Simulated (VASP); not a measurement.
# BN (F-43m) in VASP: a series of runs

BN is run at these levels: LDA; tasks: elastic constants.

Everything below comes from runs of VASP 6.6.1. Logs are shortened: lines on timing, memory, paths and dates and some standing lists are left out, and cuts for length are marked.

### 1 The cell of the first run

Symmetry: F-43m, No. 216, cubic system. The conventional cell has a = 3.521 Å, b = 3.521 Å, c = 3.521 Å, α = 90.00°, β = 90.00°, γ = 90.00°. Within 2.0 Å of B (site symmetry -43m) lie 4 N at 1.52 Å. N (site symmetry -43m) has 4 B at 1.52 Å within 2.0 Å.

### 2 Elastic constants, LDA

Input file INCAR:

```
SYSTEM = BN
ALGO = Normal
EDIFF = 1E-8
ENCUT = 600
GGA = CA
IBRION = 6
ISIF = 3
ISMEAR = 0
LASPH = .True.
LCHARG = .False.
LREAL = .False.
LWAVE = .False.
NBANDS = 11
NELM = 60
NFREE = 2
NSW = 1
POTIM = 0.015
PREC = Accurate
SIGMA = 0.01
```

Input file KPOINTS:

```
k-points
0
Gamma
  12 12 12
  0 0 0
```

Input file POSCAR:

```
BN
1.0
    0.0000000000      1.7607078128      1.7607078128
    1.7607078128      0.0000000000      1.7607078128
    1.7607078128      1.7607078128      0.0000000000
B N
1 1
Direct
    0.0000000000      0.0000000000      0.0000000000
    0.7500000000      0.7500000000      0.7500000000
```

Potentials or basis: VASP PAW LDA potentials, release 64 (B, N).

The run is started by

```
$ cat potpaw_LDA.64/B/POTCAR potpaw_LDA.64/N/POTCAR > POTCAR
$ mpirun -np 1 vasp_std > vasp.out
```

OUTCAR:

```text
SYSTEM = BN
   EDIFF = 1E-8
   ENCUT = 600
   GGA = CA
   IBRION = 6
   ISIF = 3
   ISMEAR = 0
   LASPH = .True.
   LREAL = .False.
   NELM = 60
   NFREE = 2
   NSW = 1
   POTIM = 0.015
   PREC = Accurate

 ion  position               nearest neighbor table
   1  0.000  0.000  0.000-   2 1.52   2 1.52   2 1.52   2 1.52
   2  0.750  0.750  0.750-   1 1.52   1 1.52   1 1.52   1 1.52

  LATTYP: Found a face centered cubic cell.
 ALAT       =     3.5214156256

  Lattice vectors:

 A1 = (   0.0000000000,   1.7607078128,   1.7607078128)
 A2 = (   1.7607078128,   0.0000000000,   1.7607078128)
 A3 = (   1.7607078128,   1.7607078128,   0.0000000000)

Analysis of symmetry for initial positions (statically):
=====================================================================
 Subroutine PRICEL returns:
 Original cell was already a primitive cell.

 Routine SETGRP: Setting up the symmetry group for a
 face centered cubic supercell.

 Subroutine GETGRP returns: Found 24 space group operations
 (whereof 24 operations were pure point group operations)
 out of a pool of 48 trial point group operations.

The static configuration has the point symmetry T_d .

Analysis of symmetry for dynamics (positions and initial velocities):
=====================================================================
 Subroutine PRICEL returns:
 Original cell was already a primitive cell.

 Routine SETGRP: Setting up the symmetry group for a
 face centered cubic supercell.

 Subroutine GETGRP returns: Found 24 space group operations
 (whereof 24 operations were pure point group operations)
 out of a pool of 48 trial point group operations.

The dynamic configuration has the point symmetry T_d .

 Subroutine INISYM returns: Found 24 space group operations
 (whereof 24 operations are pure point group operations),
 and found     1 'primitive' translations

[... 349 lines left out ...]
      6      17.4565      0.00000
      7      17.5820      0.00000
      8      20.1523      0.00000
      9      34.4067      0.00000
     10      37.1796      0.00000
     11      37.1797      0.00000
[... 309 lines left out ...]
 k-point    24 :      -0.4167    0.1667    0.0000
  band No.  band energies     occupation
      1      -7.5235      2.00000
      2      -2.2863      2.00000
      3       3.9682      2.00000
      4       5.6367      2.00000
      5      17.9710      0.00000
      6      21.0101      0.00000
      7      21.6147      0.00000
      8      24.9232      0.00000
      9      30.2624      0.00000
     10      34.6939      0.00000
     11      36.3531      0.00000

 [... further k-points ...]
[... 5 lines left out ...]
  --------------------------------------------------------------------------------------
  -------------------------------------------------------------------------------------
  Total        1.5641882      1.5683091      1.5683091      0.0000000     -0.0840459      0.0000000
  in kB      229.5660770    230.1708812    230.1708812      0.0000000    -12.3348899      0.0000000
  external PRESSURE =     229.9692798 kB  Pullay stress =       0.0000000 kB
[... 17 lines left out ...]
  FREE ENERGIE OF THE ION-ELECTRON SYSTEM (eV)
  ---------------------------------------------------
  free  energy   TOTEN  =       -19.3715478295 eV

  energy  without entropy=      -19.3715478295  energy(sigma->0) =      -19.37154783

 INTERNAL STRAIN TENSORS FROM STRAINED CELLS
 ============================================

 INTERNAL STRAIN TENSOR FOR ION    1 for displacements in x,y,z  (eV/Angst):
          X           Y           Z          XY          YZ          ZX
  --------------------------------------------------------------------------------
  x    -0.00000     0.00000    -0.00000     0.00000    -5.60406     0.00000
  y     0.00000    -0.00000    -0.00000     0.00000     0.00000    -5.60404
  z     0.00000     0.00000     0.00000    -5.60178     0.00000     0.00000

 INTERNAL STRAIN TENSORS FROM DISPLACED ATOMS
 ============================================

 INTERNAL STRAIN TENSOR FOR ION    1 for displacements in x,y,z  (eV/Angst):
          X           Y           Z          XY          YZ          ZX
  --------------------------------------------------------------------------------
  x     0.00000     0.00000     0.00000     0.00000    -5.61015     0.00000
  y     0.00000     0.00000     0.00000     0.00000     0.00000    -5.61015
  z     0.00000     0.00000     0.00000    -5.61015     0.00000     0.00000

 INTERNAL STRAIN TENSOR FOR ION    2 for displacements in x,y,z  (eV/Angst):
          X           Y           Z          XY          YZ          ZX
  --------------------------------------------------------------------------------
  x    -0.00000     0.00000     0.00000     0.00000     5.59776     0.00000
  y     0.00000     0.00000     0.00000     0.00000     0.00000     5.59776
  z     0.00000     0.00000    -0.00000     5.59776     0.00000     0.00000

 Eigenvectors and eigenvalues of the dynamical matrix
 ----------------------------------------------------

   1 f  =   34.088062 THz   214.181611 2PiTHz 1137.055361 cm-1   140.976834 meV
             X         Y         Z           dx          dy          dz
      0.000000  0.000000  0.000000     0.000000   -0.751215    0.000000
      2.641062  2.641062  2.641062    -0.000000    0.660057    0.000000
[... 21 lines left out ...]
   6 f/i=    0.001418 THz     0.008911 2PiTHz    0.047309 cm-1     0.005866 meV
             X         Y         Z           dx          dy          dz
      0.000000  0.000000  0.000000    -0.263311    0.582589    0.164112
      2.641062  2.641062  2.641062    -0.299676    0.663049    0.186778

--------------------------------------------------------------------------------------------------------

 ELASTIC MODULI CONTR FROM IONIC RELAXATION (kBar)
 Direction    XX          YY          ZZ          XY          YZ          ZX
 --------------------------------------------------------------------------------
 XX          -0.0000      0.0000      0.0000     -0.0000      0.0000     -0.0000
 YY           0.0000     -0.0000      0.0000     -0.0000     -0.0000     -0.0000
 ZZ           0.0000      0.0000     -0.0000      0.0000     -0.0000     -0.0000
 XY          -0.0000     -0.0000      0.0000   -158.9082      0.0000      0.0000
 YZ           0.0000     -0.0000     -0.0000      0.0000   -158.9082      0.0000
 ZX          -0.0000     -0.0000     -0.0000      0.0000      0.0000   -158.9082
 --------------------------------------------------------------------------------

 TOTAL ELASTIC MODULI (kBar)
 Direction    XX          YY          ZZ          XY          YZ          ZX
 --------------------------------------------------------------------------------
 XX        8996.3040   2395.2599   2395.2599      0.0000      0.0000      0.0000
 YY        2395.2599   8996.3040   2395.2599      0.0000     -0.0000     -0.0000
 ZZ        2395.2599   2395.2599   8996.3040      0.0000      0.0000     -0.0000
 XY           0.0000      0.0000      0.0000   5315.4423      0.0000      0.0000
 YZ           0.0000     -0.0000      0.0000      0.0000   5315.4423      0.0000
 ZX           0.0000     -0.0000     -0.0000      0.0000      0.0000   5315.4423
 --------------------------------------------------------------------------------
```

OSZICAR:

```text
N       E                     dE             d eps       ncg     rms          rms(c)
DAV:   1     0.114603481355E+02    0.11460E+02   -0.54999E+03  1616   0.807E+02
DAV:   2    -0.201729670315E+02   -0.31633E+02   -0.30625E+02  1870   0.168E+02
DAV:   3    -0.206596347153E+02   -0.48667E+00   -0.48582E+00  1845   0.173E+01
[... 164 lines left out ...]
DAV:   2    -0.193724566992E+02    0.16114E-02   -0.11496E-02  7351   0.104E+00    0.199E-01
DAV:   3    -0.193715497391E+02    0.90696E-03   -0.24860E-03  6484   0.385E-01    0.345E-02
DAV:   4    -0.193715510451E+02   -0.13059E-05   -0.97245E-05  7186   0.883E-02    0.233E-02
DAV:   5    -0.193715478500E+02    0.31950E-05   -0.43582E-06  6655   0.169E-02    0.161E-03
DAV:   6    -0.193715478296E+02    0.20420E-07   -0.17220E-07  7087   0.352E-03    0.124E-03
DAV:   7    -0.193715478295E+02    0.94360E-10   -0.47281E-09  3467   0.600E-04
  17 F= -.19371548E+02 E0= -.19371548E+02  d E =-.401226-109
```

stdout:

```text
POSCAR found type information on POSCAR B N
 POSCAR found :  2 types and       2 ions
 scaLAPACK will be used
 LDA part: xc-table for (Slater(with rela. corr.)+CA(PZ))
 , standard interpolation
 POSCAR, INCAR and KPOINTS ok, starting setup
 FFT: planning ... GRIDC
 FFT: planning ... GRID_SOFT
 FFT: planning ... GRID
 WAVECAR not read
 entering main loop
 Found     2 degrees of freedom:
 Adding 6 more for cell shape distortion
 Finite differences POTIM= 0.01500 DOF=   8
 bond charge predicted
 Finite differences progress:
 bond charge predicted
 Finite differences progress:
 bond charge predicted
 Finite differences progress:
 bond charge predicted
 Finite differences progress:
 bond charge predicted
 Finite differences progress:
 bond charge predicted
 Finite differences progress:
 bond charge predicted
 Finite differences progress:
 bond charge predicted
 Finite differences progress:
 bond charge predicted
 Finite differences progress:
 bond charge predicted
 Finite differences progress:
 bond charge predicted
 Finite differences progress:
 bond charge predicted
 Finite differences progress:
 bond charge predicted
 Finite differences progress:
 bond charge predicted
 Finite differences progress:
 bond charge predicted
 Finite differences progress:
 bond charge predicted
 Finite differences progress:
```

Run time: 3.1 min. Hardware: 1 thread of AMD EPYC 9R45 (Zen 5), shared host; peak memory 0.19 GiB.

What came out:

```
Elastic constants C11, C12, C44                         : 923, 262, 532 GPa
Voigt bulk modulus                                      : 482 GPa
Highest phonon frequency at Γ, LO-TO splitting left out : 1137 cm⁻¹
```

Phonon frequencies in cm⁻¹ (negative: imaginary):
```tsv
q point	frequencies
(0.000, 0.000, 0.000)	0 0 0 1137 1137 1137
```

Elastic tensor in Voigt notation (GPa, in the Cartesian axes of the cell as first typed):
```
923 262 262   0   0   0
262 923 262   0   0   0
262 262 923   0   0   0
  0   0   0 532   0   0
  0   0   0   0 532   0
  0   0   0   0   0 532
```

Clamped-ion elastic tensor (GPa):
```
923 262 262   0   0   0
262 923 262   0   0   0
262 262 923   0   0   0
  0   0   0 547   0   0
  0   0   0   0 547   0
  0   0   0   0   0 547
```

Note on the elastic constants: the cell is under a pressure of 22.9 GPa, the mean of the first three numbers on OUTCAR's first "in kB" line. That line isn't among those quoted here. By convention, VASP's IBRION = 6 tables give the curvature of the energy in logarithmic strain, while the moduli and stability follow from the slopes of stress against strain. In a stressed cell the two differ by the pressure in the nine constants of the upper-left block (C11, C12, …, C33). So 22.9 GPa was added to those nine, and the others, such as C44, are unchanged. That makes C11 923 GPa in place of 900, and the Voigt bulk modulus 482 GPa in place of 460. The table in the OUTCAR excerpt is as VASP printed it.

Caveat: the cell is under stress, which shifts elastic constants.

[end of part 1 of 2]
